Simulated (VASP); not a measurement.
# P (Im-3m) in VASP: single point with r2SCAN

Aim: the single point of P with r2SCAN.

All numbers are computed with VASP 6.6.1; they aren't measurements. Logs are shortened: lines on timing, memory, paths and dates and some standing lists are left out, and cuts for length are marked.

### Step 1. The cell of the first run

It takes space group Im-3m (No. 229, cubic). The conventional cell has a = 3.044 Å, b = 3.044 Å, c = 3.044 Å, α = 90.00°, β = 90.00°, γ = 90.00°. Within 3.5 Å of P (site symmetry m-3m) lie 14 P at 2.64 to 3.04 Å.

This isn't the form of P at room conditions, which is orthorhombic.

### Step 2. Single point, r2SCAN

POSCAR reads:

```
P
1.0
   -1.5220569406      1.5220569406      1.5220569406
    1.5220569406     -1.5220569406      1.5220569406
    1.5220569406      1.5220569406     -1.5220569406
P
1
Direct
    0.0000000000      0.0000000000      0.0000000000
```

INCAR.step1 reads:

```
PREC = Accurate
ENCUT = 550
ISMEAR = -1
SIGMA = 0.02
LREAL = False
LASPH = True
NELM = 120
NBANDS = 8
GGA = PE
ALGO = Normal
EDIFF = 1E-5
LWAVE = True
LCHARG = False
GGA_COMPAT = False
```

INCAR.step2 reads:

```
PREC = Accurate
ENCUT = 550
EDIFF = 1E-6
ISMEAR = -1
SIGMA = 0.02
LREAL = False
LASPH = True
NELM = 120
ALGO = Normal
ISIF = 2
LWAVE = False
LCHARG = False
METAGGA = R2SCAN
LMIXTAU = True
NBANDS = 8
ISTART = 1
GGA_COMPAT = False
```

KPOINTS reads:

```
Automatic mesh
0
Gamma
  21 21 21
```

Potentials or basis: VASP PAW PBE potentials, release 64 (P).

Run with:

```console
cat potpaw_PBE.64/P/POTCAR > POTCAR
cp INCAR.step1 INCAR
mpirun -np 1 vasp_std > vasp.out
cp INCAR.step2 INCAR
mpirun -np 1 vasp_std > vasp.out
```

OUTCAR:

```text
PREC = Accurate
   ENCUT = 550
   EDIFF = 1E-6
   ISMEAR = -1
   LREAL = False
   LASPH = True
   NELM = 120
   ISIF = 2
   METAGGA = R2SCAN
   ISTART = 1

 ion  position               nearest neighbor table
   1  0.000  0.000  0.000-

  LATTYP: Found a body centered cubic cell.
 ALAT       =     3.0441138812

  Lattice vectors:

 A1 = (  -1.5220569406,   1.5220569406,   1.5220569406)
 A2 = (   1.5220569406,  -1.5220569406,   1.5220569406)
 A3 = (   1.5220569406,   1.5220569406,  -1.5220569406)

Analysis of symmetry for initial positions (statically):
=====================================================================
 Subroutine PRICEL returns:
 Original cell was already a primitive cell.

 Routine SETGRP: Setting up the symmetry group for a
 body centered cubic supercell.

 Subroutine GETGRP returns: Found 48 space group operations
 (whereof 48 operations were pure point group operations)
 out of a pool of 48 trial point group operations.

The static configuration has the point symmetry O_h .

Analysis of symmetry for dynamics (positions and initial velocities):
=====================================================================
 Subroutine PRICEL returns:
 Original cell was already a primitive cell.

 Routine SETGRP: Setting up the symmetry group for a
 body centered cubic supercell.

 Subroutine GETGRP returns: Found 48 space group operations
 (whereof 48 operations were pure point group operations)
 out of a pool of 48 trial point group operations.

The dynamic configuration has the point symmetry O_h .

 Subroutine INISYM returns: Found 48 space group operations
 (whereof 48 operations are pure point group operations),
 and found     1 'primitive' translations

----------------------------------------------------------------------------------------

                                     Primitive cell

  volume of cell :      14.1043

  direct lattice vectors                    reciprocal lattice vectors
    -1.522056941  1.522056941  1.522056941     0.000000000  0.328502822  0.328502822
     1.522056941 -1.522056941  1.522056941     0.328502822  0.000000000  0.328502822
     1.522056941  1.522056941 -1.522056941     0.328502822  0.328502822  0.000000000

  length of vectors
[... 78 lines left out ...]
   ENCUT  =  550.0 eV  40.42 Ry    6.36 a.u.   5.04  5.04  5.04*2*pi/ulx,y,z
   NELM   =    120;   NELMIN=  2; NELMDL=  0     # of ELM steps
   EDIFF  = 0.1E-05   stopping-criterion for ELM
   LREAL  =      F    real-space projection
   EDIFFG = 0.1E-04   stopping-criterion for IOM
   NSW    =      0    number of steps for IOM
   IBRION =     -1    ionic relax: 0-MD 1-quasi-New 2-CG
   NFREE  =      0    steps in history (QN), initial steepest desc. (CG)
   ISIF   =      2    stress and relaxation
   ISYM   =      2    0-nonsym 1-usesym 2-fastsym
   POTIM  = 0.5000    time-step for ionic-motion
   TEBEG  =    0.0;   TEEND  =   0.0 temperature during run
   PSTRESS=    0.0 pullay stress
   NELECT =       5.0000    total number of electrons
   NUPDOWN=      -1.0000    fix difference up-down
   EMIN   =  10.00;   EMAX   =-10.00  energy-range for DOS
   EFERMI =   0.00;   METHOD = LEGACY
   ISMEAR =    -1;   SIGMA  =   0.02  broadening in eV -4-tet -1-fermi 0-gaus
   EFERMI_NEDOS =   21; number of points for ismear=-14 and -15
   IALGO  =     38    algorithm
   IMIX   =      4    mixing-type and parameters
     AMIX     =   0.40;   BMIX     =  1.00
     AMIX_MAG =   1.60;   BMIX_MAG =  1.00
  volume/ion in A,a.u.               =      14.10        95.18
  Fermi-wavevector in a.u.,A,eV,Ry     =   1.158637  2.189506 18.264990  1.342439
  Thomas-Fermi vector in A             =   2.295237
   LORBIT       =      0    0 simple, 1 ext, 2 COOP (PROOUT), +10 PAW based schemes
   METAGGA = R2SCAN    functional components
   LHFCALC =     F    Hartree Fock is set to
   AEXX    =    0.0000 exact exchange contribution
   IVDW    =     0    specifies the selected vdW correction
   LEPSILON=     F    determine dielectric tensor
   LRPA    =     F    only Hartree local field effects (RPA)
 non-spin polarized calculation
  energy-cutoff  :      550.00
  volume of cell :       14.10
 maximum number of plane-waves:       427
   NGX =  9   NGY =  9   NGZ =  9

 number of electron       5.0000001 magnetization

 Free energy of the ion-electron system (eV)
  ---------------------------------------------------
  ext. energy  EPLUGINS =         0.00000000
  ---------------------------------------------------
  free energy    TOTEN  =        -8.05414655 eV

  energy without entropy =       -8.05338087  energy(sigma->0) =       -8.05376371

 E-fermi :  10.1319     XC(G=0): -12.2949

 val. band max:       10.1022340075   @ k =  -0.4762   0.4762   0.3333
 cond. band min:      10.1339763626   @ k =   0.3333   0.0952   0.0952
 fundamental gap:      0.0317423551
 Fermi energy:        10.1319410948

 k-point     1 :       0.0000    0.0000    0.0000
  band No.  band energies     occupation
      1      -7.3127      2.00000
      2      17.8124      0.00000
      3      17.8124      0.00000
      4      17.8124      0.00000
      5      22.7399      0.00000
      6      22.7399      0.00000
      7      22.7399      0.00000
      8      27.2337      0.00000
[... 243 lines left out ...]
 k-point    24 :       0.1905    0.0952    0.0000
  band No.  band energies     occupation
      1      -5.2929      2.00000
      2      10.5354      0.00000
      3      13.3180      0.00000
      4      15.8694      0.00000
      5      20.6882      0.00000
      6      22.2265      0.00000
      7      25.6488      0.00000
      8      28.0934      0.00000

 [... further k-points ...]

------------------------ aborting loop because EDIFF is reached ----------------------------------------

  FORCE on cell =-STRESS in cart. coord.  units (eV):
  Direction    XX          YY          ZZ          XY          YZ          ZX
  --------------------------------------------------------------------------------------
  -------------------------------------------------------------------------------------
  Total        0.1579747      0.1579747      0.1579747     -0.0000000     -0.0000000      0.0000000
  in kB       17.9450839     17.9450839     17.9450839     -0.0000000     -0.0000000      0.0000000
  external PRESSURE =      17.9450839 kB  Pullay stress =       0.0000000 kB

 VOLUME and BASIS-vectors are now :
 -----------------------------------------------------------------------------
  energy-cutoff  :      550.00
  volume of cell :       14.10
      direct lattice vectors                 reciprocal lattice vectors
    -1.522056941  1.522056941  1.522056941     0.000000000  0.328502822  0.328502822
     1.522056941 -1.522056941  1.522056941     0.328502822  0.000000000  0.328502822
     1.522056941  1.522056941 -1.522056941     0.328502822  0.328502822  0.000000000

 POSITION                                       TOTAL-FORCE (eV/Angst)
 -----------------------------------------------------------------------------------
      0.00000      0.00000      0.00000         0.000000      0.000000     -0.000000
 -----------------------------------------------------------------------------------
    total drift:                                0.000000      0.000000     -0.000000

  FREE ENERGIE OF THE ION-ELECTRON SYSTEM (eV)
  ---------------------------------------------------
  free  energy   TOTEN  =        -8.0541465478 eV

  energy  without entropy=       -8.0533808662  energy(sigma->0) =       -8.05376371
```

OUTCAR.step1:

```text
PREC = Accurate
   ENCUT = 550
   ISMEAR = -1
   LREAL = False
   LASPH = True
   NELM = 120
[... 478 lines left out ...]
 POSITION                                       TOTAL-FORCE (eV/Angst)
 -----------------------------------------------------------------------------------
      0.00000      0.00000      0.00000         0.000000      0.000000     -0.000000
 -----------------------------------------------------------------------------------
    total drift:                                0.000000      0.000000     -0.000000

  FREE ENERGIE OF THE ION-ELECTRON SYSTEM (eV)
  ---------------------------------------------------
  free  energy   TOTEN  =        -4.6820998149 eV

  energy  without entropy=       -4.6814700607  energy(sigma->0) =       -4.68178494
```

OSZICAR.step1:

```text
N       E                     dE             d eps       ncg     rms          rms(c)
DAV:   1     0.582735083300E+00    0.58274E+00   -0.22666E+03  4752   0.481E+02
DAV:   2    -0.464548946169E+01   -0.52282E+01   -0.50278E+01  6904   0.484E+01
DAV:   3    -0.468673808307E+01   -0.41249E-01   -0.41241E-01  5168   0.472E+00
DAV:   4    -0.468679090406E+01   -0.52821E-04   -0.52819E-04  7480   0.180E-01
DAV:   5    -0.468679093104E+01   -0.26981E-07   -0.28226E-07  5176   0.224E-03    0.413E+00
DAV:   6    -0.468324775911E+01    0.35432E-02   -0.36649E-03  5032   0.323E-01    0.239E+00
DAV:   7    -0.468208249555E+01    0.11653E-02   -0.64106E-03  5168   0.429E-01    0.920E-02
DAV:   8    -0.468209954803E+01   -0.17052E-04   -0.76491E-05  6440   0.613E-02    0.153E-02
DAV:   9    -0.468209981489E+01   -0.26686E-06   -0.48979E-07  3576   0.613E-03
   1 F= -.46820998E+01 E0= -.46817849E+01  d E =-.629754E-03
```

Wall time 76 s (1 thread of Intel Xeon 8481C, shared host); peak memory 0.14 GiB.

What came out:

| Item | Value |
| --- | --- |
| Free energy | -8.0541 eV |
| Pressure | 1.8 GPa |
| Band gap on the k mesh | zero (an odd number of electrons rules out a gap without spin polarisation) |

Levels at points of the mesh, in eV from the Fermi level:
| k point | band 1 | band 2 | band 3 | band 4 | band 5 | band 6 |
| --- | --- | --- | --- | --- | --- | --- |
| (0.00, 0.00, 0.00) | -17.44 | 7.68 | 7.68 | 7.68 | 12.61 | 12.61 |

Caveat: the PAW data sets were made with another functional, which shifts forces and pressure a little; an odd number of electrons without spin polarisation forces a metal; a magnetic or distorted state may lie lower.

The gap in the log of VASP goes by the Fermi energy; the results here count the filled bands.